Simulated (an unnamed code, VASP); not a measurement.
**One calculation of YTl, two programs**

```
Y Tl
1.0
     3.75100    0.00000    0.00000
     0.00000    3.75100    0.00000
     0.00000    0.00000    3.82602
Y Tl
1 1
Cartesian
  1.8755 1.8755 1.9130
  0.0000 0.0000 0.0000
```

Change from the starting cell: zz strain of +2 %, crystal datasets.

Alike in both runs: task electric field gradients; functional LDA; k mesh 11 × 11 × 11; occupations fermi-dirac, width 0.08 eV; no spin polarisation.

```csv
,VASP,unnamed code
version,VASP 6.6.1,unnamed code
potentials or method,"VASP PAW LDA potentials, release 64 (Y_sv, Tl_d), cutoff 520 eV","all-electron PAW with datasets made for the crystal, scalar-relativistic"
```

|  | VASP | unnamed code | unnamed code less VASP |
| --- | --- | --- | --- |
| pressure (GPa) | -4.0 | -4.0 | -0.05 |
| traceless stress, the component that is largest in VASP (GPa) | -0.14 | -0.14 | +0.002 |
| size of Vzz on the site where it differs most (V/Å²) | 1.6 | 1.9 | +0.39 |

LDA's correlation is that of Perdew and Zunger in VASP and of Perdew and Wang (1992) in the unnamed code. The unnamed code ran all-electron here, and VASP with PAW potentials.

Spin-orbit coupling is off throughout.

How long it took:

- unnamed code: 10 s of wall time on 1 thread of an Arm Neoverse V2, started by `dft run input.yaml --threads 1 --pin off --max-ram 3072MiB --backend cpu --events-out ev --progress --plain --runs-dir out`.

Each time is that of a single run on a shared host, so it is rough. A time includes anything else that the run computed. The unnamed code was a development build. These times show the scale of the cost.
